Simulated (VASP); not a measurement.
# SnO (Pmn2_1) in VASP: single point with PBE

Aim: the single point of SnO with PBE.

Everything below comes from runs of VASP 6.6.1. Logs are shortened: lines on timing, memory, paths and dates and some standing lists are left out, and cuts for length are marked.

## 1. The cell of the first run

Symmetry: Pmn2_1, No. 31, orthorhombic system. Conventional cell: a = 3.355 Å, b = 5.674 Å, c = 4.222 Å, α = 90.00°, β = 90.00°, γ = 90.00°. Within 2.8 Å of Sn (site symmetry m) lie 3 O at 2.15 to 2.16 Å. Within 2.8 Å of O (site symmetry m) lie 3 Sn at 2.15 to 2.16 Å.

## 2. Single point, PBE

INCAR

```
ALGO = Normal
EDIFF = 1E-6
ENCUT = 1340
GGA = PE
GGA_COMPAT = False
ISIF = 2
ISMEAR = 0
LASPH = True
LCHARG = False
LREAL = False
LWAVE = False
NBANDS = 28
NELM = 120
PREC = Accurate
SIGMA = 0.1
```

KPOINTS

```
k-points
0
Gamma
  6 4 4
```

POSCAR

```
SnO
1.0
    3.3550050300      0.0000000000      0.0000000000
    0.0000000000      5.6741042100      0.0000000000
    0.0000000000      0.0000000000      4.2219700800
Sn O
2 2
Direct
    0.0000000000      0.2319089900      0.5131440200
    0.5000000000      0.7680910100      0.0131440200
    0.0000000000      0.8912500000      0.7368570000
    0.5000000000      0.1087500000      0.2368570000
```

Potentials or basis: VASP PAW PBE potentials, release 64 (Sn_d, O_h).

Started as:

```bash
$ cat potpaw_PBE.64/Sn_d/POTCAR potpaw_PBE.64/O_h/POTCAR > POTCAR
$ mpirun -np 1 vasp_std > vasp.out
```

OUTCAR:

```text
EDIFF = 1E-6
   ENCUT = 1340
   GGA = PE
   ISIF = 2
   ISMEAR = 0
   LASPH = True
   LREAL = False
   NELM = 120
   PREC = Accurate

 ion  position               nearest neighbor table
   1  0.000  0.232  0.513-   3 2.15   4 2.16   4 2.16
   2  0.500  0.768  0.013-   4 2.15   3 2.16   3 2.16
   3  0.000  0.891  0.737-   1 2.15   2 2.16   2 2.16
   4  0.500  0.109  0.237-   2 2.15   1 2.16   1 2.16

  LATTYP: Found a simple orthorhombic cell.
 ALAT       =     3.3550050300
 B/A-ratio  =     1.2584094635
 C/A-ratio  =     1.6912356790

  Lattice vectors:

 A1 = (  -3.3550050300,   0.0000000000,   0.0000000000)
 A2 = (   0.0000000000,   0.0000000000,   4.2219700800)
 A3 = (   0.0000000000,   5.6741042100,   0.0000000000)

Analysis of symmetry for initial positions (statically):
=====================================================================
 Subroutine PRICEL returns:
 Original cell was already a primitive cell.

 Routine SETGRP: Setting up the symmetry group for a
 simple orthorhombic supercell.

 Subroutine GETGRP returns: Found  4 space group operations
 (whereof  2 operations were pure point group operations)
 out of a pool of  8 trial point group operations.

The static configuration has the point symmetry C_1h.
 The point group associated with its full space group is C_2v.

Analysis of symmetry for dynamics (positions and initial velocities):
=====================================================================
 Subroutine PRICEL returns:
 Original cell was already a primitive cell.

 Routine SETGRP: Setting up the symmetry group for a
 simple orthorhombic supercell.

 Subroutine GETGRP returns: Found  4 space group operations
 (whereof  2 operations were pure point group operations)
 out of a pool of  8 trial point group operations.

The dynamic configuration has the point symmetry C_1h.
 The point group associated with its full space group is C_2v.

 Subroutine INISYM returns: Found  4 space group operations
 (whereof  2 operations are pure point group operations),
 and found     1 'primitive' translations

----------------------------------------------------------------------------------------

                                     Primitive cell

  volume of cell :      80.3722

  direct lattice vectors                    reciprocal lattice vectors
     3.355005030  0.000000000  0.000000000     0.298062146  0.000000000  0.000000000
     0.000000000  5.674104210  0.000000000     0.000000000  0.176239273  0.000000000
     0.000000000  0.000000000  4.221970080     0.000000000  0.000000000  0.236856250

  length of vectors
     3.355005030  5.674104210  4.221970080     0.298062146  0.176239273  0.236856250

  position of ions in fractional coordinates (direct lattice)
     0.000000000  0.231908990  0.513144020
     0.500000000  0.768091010  0.013144020
     0.000000000  0.891250000  0.736857000
     0.500000000  0.108750000  0.236857000

  ion indices of the primitive-cell ions
   primitive index   ion index
                 1           1
                 2           2
                 3           3
                 4           4

----------------------------------------------------------------------------------------

 KPOINTS: k-points

Automatic generation of k-mesh.
 Grid dimensions read from file:
 generate k-points for:    6    4    4

 Generating k-lattice:

  Cartesian coordinates                     Fractional coordinates (reciprocal lattice)
     0.049677024  0.000000000  0.000000000     0.166666667  0.000000000  0.000000000
     0.000000000  0.044059818  0.000000000     0.000000000  0.250000000  0.000000000
     0.000000000  0.000000000  0.059214062     0.000000000  0.000000000  0.250000000

  Length of vectors
     0.049677024  0.044059818  0.059214062

  Shift w.r.t. Gamma in fractional coordinates (k-lattice)
     0.000000000  0.000000000  0.000000000

 Subroutine IBZKPT returns following result:
 ===========================================

 Found     36 irreducible k-points:

 Following reciprocal coordinates:
            Coordinates               Weight
  0.000000  0.000000  0.000000      1.000000
  0.166667  0.000000  0.000000      2.000000
  0.333333  0.000000  0.000000      2.000000
  0.500000  0.000000  0.000000      1.000000
  0.000000  0.250000  0.000000      2.000000
  0.166667  0.250000  0.000000      4.000000
[... 16 lines left out ...]
  0.333333  0.500000  0.250000      4.000000
  0.500000  0.500000  0.250000      2.000000
 [... further k-points ...]
   k-points           NKPTS =     36   k-points in BZ     NKDIM =     36   number of bands    NBANDS=     28
   number of dos      NEDOS =    301   number of ions     NIONS =      4
   total plane-waves  NPLWV = 140000
   dimension x,y,z NGX =    40 NGY =   70 NGZ =   50
   dimension x,y,z NGXF=    80 NGYF=  140 NGZF=  100
   ions per type =               2   2
   NGX,Y,Z   is equivalent  to a cutoff of  19.82, 20.51, 19.69 a.u.
   NGXF,Y,Z  is equivalent  to a cutoff of  39.64, 41.02, 39.38 a.u.
 SYSTEM =  unknown system
   PREC   = accura    normal or accurate (medium, high low for compatibility)
   ISTART =      0    job   : 0-new  1-cont  2-samecut
   ICHARG =      2    charge: 1-file 2-atom 10-const
   ISPIN  =      1    spin polarized calculation?
   LNONCOLLINEAR =      F non collinear calculations
   LSORBIT =      F    spin-orbit coupling
   LASPH  =      T    aspherical Exc in radial PAW
   ENCUT  = 1340.0 eV  98.49 Ry    9.92 a.u.  10.01 16.94 12.60*2*pi/ulx,y,z
   NELM   =    120;   NELMIN=  2; NELMDL= -5     # of ELM steps
   EDIFF  = 0.1E-05   stopping-criterion for ELM
   LREAL  =      F    real-space projection
   EDIFFG = 0.1E-04   stopping-criterion for IOM
   NSW    =      0    number of steps for IOM
   IBRION =     -1    ionic relax: 0-MD 1-quasi-New 2-CG
   NFREE  =      0    steps in history (QN), initial steepest desc. (CG)
   ISIF   =      2    stress and relaxation
   ISYM   =      2    0-nonsym 1-usesym 2-fastsym
   POTIM  = 0.5000    time-step for ionic-motion
   TEBEG  =    0.0;   TEEND  =   0.0 temperature during run
   PSTRESS=    0.0 pullay stress
   NELECT =      40.0000    total number of electrons
   NUPDOWN=      -1.0000    fix difference up-down
   EMIN   =  10.00;   EMAX   =-10.00  energy-range for DOS
   EFERMI =   0.00;   METHOD = LEGACY
   ISMEAR =     0;   SIGMA  =   0.10  broadening in eV -4-tet -1-fermi 0-gaus
   EFERMI_NEDOS =   21; number of points for ismear=-14 and -15
   IALGO  =     38    algorithm
   IMIX   =      4    mixing-type and parameters
     AMIX     =   0.40;   BMIX     =  1.00
     AMIX_MAG =   1.60;   BMIX_MAG =  1.00
  volume/ion in A,a.u.               =      20.09       135.59
  Fermi-wavevector in a.u.,A,eV,Ry     =   1.297357  2.451650 22.900457  1.683136
  Thomas-Fermi vector in A             =   2.428755
   LORBIT       =      0    0 simple, 1 ext, 2 COOP (PROOUT), +10 PAW based schemes
   GGA     = PE    functional components
   LHFCALC =     F    Hartree Fock is set to
   AEXX    =    0.0000 exact exchange contribution
   IVDW    =     0    specifies the selected vdW correction
   LEPSILON=     F    determine dielectric tensor
   LRPA    =     F    only Hartree local field effects (RPA)
 non-spin polarized calculation
 Gauss-broadening in eV      SIGMA  =   0.10
  energy-cutoff  :     1340.00
  volume of cell :       80.37
 maximum number of plane-waves:      8988
   NGX = 21   NGY = 33   NGZ = 25

 number of electron      40.0000002 magnetization

 Free energy of the ion-electron system (eV)
  ---------------------------------------------------
  ext. energy  EPLUGINS =         0.00000000
  ---------------------------------------------------
  free energy    TOTEN  =       -22.46222526 eV

  energy without entropy =      -22.46222526  energy(sigma->0) =      -22.46222526

 E-fermi :   5.4640     XC(G=0):  -9.5375

 val. band max:        5.0437128248   @ k =   0.0000   0.0000   0.0000
 cond. band min:       6.6950366067   @ k =   0.3333   0.5000   0.0000
 fundamental gap:      1.6513237819
 Fermi energy:         5.4640132897

 k-point     1 :       0.0000    0.0000    0.0000
  band No.  band energies     occupation
      1     -16.1714      2.00000
      2     -15.8538      2.00000
      3     -15.7727      2.00000
      4     -15.7469      2.00000
      5     -15.7195      2.00000
      6     -15.6867      2.00000
[... 20 lines left out ...]
     27      13.8283      0.00000
     28      14.4258      0.00000

 k-point     2 :       0.1667    0.0000    0.0000
  band No.  band energies     occupation
      1     -16.1609      2.00000
      2     -15.8575      2.00000
      3     -15.7858      2.00000
      4     -15.7571      2.00000
      5     -15.7312      2.00000
      6     -15.6885      2.00000
[... 20 lines left out ...]
     27      13.7575      0.00000
     28      14.5962      0.00000

 k-point     3 :       0.3333    0.0000    0.0000
  band No.  band energies     occupation
      1     -16.1548      2.00000
      2     -16.0147      2.00000
      3     -15.7423      2.00000
      4     -15.7292      2.00000
      5     -15.7168      2.00000
      6     -15.6986      2.00000
[... 20 lines left out ...]
     27      13.2397      0.00000
     28      14.8593      0.00000

 k-point     4 :       0.5000    0.0000    0.0000
  band No.  band energies     occupation
      1     -16.1264      2.00000
      2     -16.1264      2.00000
      3     -15.7313      2.00000
      4     -15.7313      2.00000
      5     -15.6958      2.00000
      6     -15.6958      2.00000
[... 578 lines left out ...]
     27      15.3672      0.00000
     28      15.5527      0.00000

 k-point    23 :       0.3333    0.5000    0.2500
  band No.  band energies     occupation
      1     -16.1457      2.00000
      2     -16.0472      2.00000
      3     -15.7447      2.00000
      4     -15.7443      2.00000
      5     -15.7058      2.00000
      6     -15.6995      2.00000
[... 20 lines left out ...]
     27      14.8456      0.00000
     28      14.9579      0.00000

 k-point    24 :       0.5000    0.5000    0.2500
  band No.  band energies     occupation
      1     -16.1387      2.00000
      2     -16.1387      2.00000
      3     -15.7411      2.00000
      4     -15.7411      2.00000
      5     -15.6888      2.00000
      6     -15.6888      2.00000
[... 20 lines left out ...]
     27      14.6615      0.00000
     28      14.6615      0.00000

 [... further k-points ...]

------------------------ aborting loop because EDIFF is reached ----------------------------------------

  FORCE on cell =-STRESS in cart. coord.  units (eV):
  Direction    XX          YY          ZZ          XY          YZ          ZX
  --------------------------------------------------------------------------------------
  -------------------------------------------------------------------------------------
  Total        0.1492098      0.3113624      0.2469910      0.0000000      0.0000000      0.0000000
  in kB        2.9744191      6.2068474      4.9236370      0.0000000      0.0000000      0.0000000
  external PRESSURE =       4.7016345 kB  Pullay stress =       0.0000000 kB

 VOLUME and BASIS-vectors are now :
 -----------------------------------------------------------------------------
  energy-cutoff  :     1340.00
  volume of cell :       80.37
      direct lattice vectors                 reciprocal lattice vectors
     3.355005030  0.000000000  0.000000000     0.298062146  0.000000000  0.000000000
     0.000000000  5.674104210  0.000000000     0.000000000  0.176239273  0.000000000
     0.000000000  0.000000000  4.221970080     0.000000000  0.000000000  0.236856250

 POSITION                                       TOTAL-FORCE (eV/Angst)
 -----------------------------------------------------------------------------------
      0.00000      1.31588      2.16648         0.000000     -0.050710     -0.000630
      1.67750      4.35823      0.05549         0.000000      0.050710     -0.000630
      0.00000      5.05705      3.11099         0.000000      0.059295      0.000630
      1.67750      0.61706      1.00000         0.000000     -0.059295      0.000630
 -----------------------------------------------------------------------------------
    total drift:                               -0.000000     -0.000000     -0.000383

  FREE ENERGIE OF THE ION-ELECTRON SYSTEM (eV)
  ---------------------------------------------------
  free  energy   TOTEN  =       -22.4622252634 eV

  energy  without entropy=      -22.4622252634  energy(sigma->0) =      -22.46222526
```

Wall time 4.6 min (1 thread of AMD EPYC 7R13 (Zen 3), shared host); peak memory 0.51 GiB.

What came out:

| Item | Value |
| --- | --- |
| Free energy | -22.4622 eV |
| Pressure | 0.5 GPa |
| Largest force | 0.059 eV/Å |
| Band gap on the k mesh | 1.65 eV (least direct gap 2.39 eV) |

Forces in eV/Å, atoms in the order of the input:
```
Sn   0.000 -0.051 -0.001
Sn   0.000  0.051 -0.001
O    0.000  0.059  0.001
O    0.000 -0.059  0.001
```

Stress tensor (GPa, compression positive):
```
0.30 0.00 0.00
0.00 0.62 0.00
0.00 0.00 0.49
```

Levels at points of the mesh, in eV from the valence-band top:
| k point | band 18 | band 19 | band 20 | band 21 | band 22 | band 23 |
| --- | --- | --- | --- | --- | --- | --- |
| (0.00, 0.00, 0.00) | -2.62 | -2.04 | 0.00 | 2.68 | 3.18 | 5.91 |
| (0.50, 0.00, 0.00) | -2.57 | -1.24 | -1.24 | 2.60 | 2.60 | 5.53 |
| (0.00, 0.50, 0.00) | -2.64 | -1.58 | -1.37 | 3.37 | 3.91 | 4.86 |
| (0.50, 0.50, 0.00) | -2.64 | -0.89 | -0.89 | 1.89 | 1.89 | 6.27 |
| (0.00, 0.00, 0.50) | -3.17 | -1.65 | -1.65 | 2.69 | 2.69 | 5.24 |
| (0.50, 0.00, 0.50) | -3.13 | -1.07 | -1.07 | 2.11 | 2.11 | 4.63 |
| (0.00, 0.50, 0.50) | -2.89 | -1.49 | -1.49 | 1.93 | 1.93 | 6.01 |
| (0.50, 0.50, 0.50) | -3.40 | -0.43 | -0.43 | 2.43 | 2.43 | 4.17 |

Caveat: spin-orbit coupling is left out, which moves the levels of the heavy elements.
